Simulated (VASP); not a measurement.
## TaGaGe: single point with PBE

Crystal: TaGaGe.

```
CELL_PARAMETERS angstrom
3.27035 0.00000 0.00000
0.00000 3.27035 0.00000
0.00000 0.00000 8.24600
ATOMIC_POSITIONS crystal
Ta 0.75000 0.75000 0.73063
Ta 0.25000 0.25000 0.26937
Ga 0.25000 0.25000 0.91460
Ga 0.75000 0.75000 0.08540
Ge 0.75000 0.75000 0.41520
Ge 0.25000 0.25000 0.58480
```

| Quantity | Value |
| --- | --- |
| Program | VASP 6.6.1 |
| Task | single point |
| Functional | PBE |
| Potentials or basis | VASP PAW PBE potentials, release 64 (Ta_pv, Ga_d, Ge_d) |
| Cutoff | 500 eV |
| k mesh | 6 × 6 × 3 |
| Occupations | fermi-dirac, width 0.1 eV |
| Spin | no spin polarisation |
| Dipole correction | no |
| Further INCAR settings | ALGO = Normal; EDIFF = 1e-06; NBANDS = 47 |

```
Pressure               : 26.1 GPa
Largest force          : 1.563 eV/Å
Band gap on the k mesh : zero (bands 38 and 39 overlap by 1.76 eV)
```

Forces in eV/Å, atoms in the order of the input:
```
Ta   0.000  0.000  1.563
Ta   0.000  0.000 -1.563
Ga   0.000  0.000  0.402
Ga   0.000  0.000 -0.402
Ge   0.000  0.000 -0.241
Ge   0.000  0.000  0.241
```

Stress tensor (GPa, compression positive):
```
22.59  0.00  0.00
 0.00 22.59  0.00
 0.00  0.00 33.16
```

Levels at points of the mesh, in eV from the Fermi level:
| k point | band 34 | band 35 | band 36 | band 37 | band 38 | band 39 | band 40 | band 41 | band 42 | band 43 |
| --- | --- | --- | --- | --- | --- | --- | --- | --- | --- | --- |
| (0.00, 0.00, 0.00) | -1.30 | -1.30 | 0.00 | 1.38 | 1.38 | 1.67 | 1.67 | 2.83 | 2.89 | 4.08 |
| (0.50, 0.00, 0.00) | -1.83 | -0.96 | -0.96 | -0.80 | -0.80 | 1.68 | 1.68 | 3.84 | 3.84 | 4.93 |
| (0.50, 0.50, 0.00) | -3.57 | -2.55 | -2.55 | -1.47 | -1.47 | 0.37 | 0.37 | 4.65 | 4.65 | 4.95 |

Wall time 100 s on 1 thread of Intel Xeon 8481C, on a shared host, peak memory 0.22 GiB.

Caveat: the stress differs along the axes, from 23 to 33 GPa; spin-orbit coupling is left out, which moves the levels of the heavy elements; forces of over 1 eV/Å act on the atoms, so gaps and moduli don't describe the material at rest.
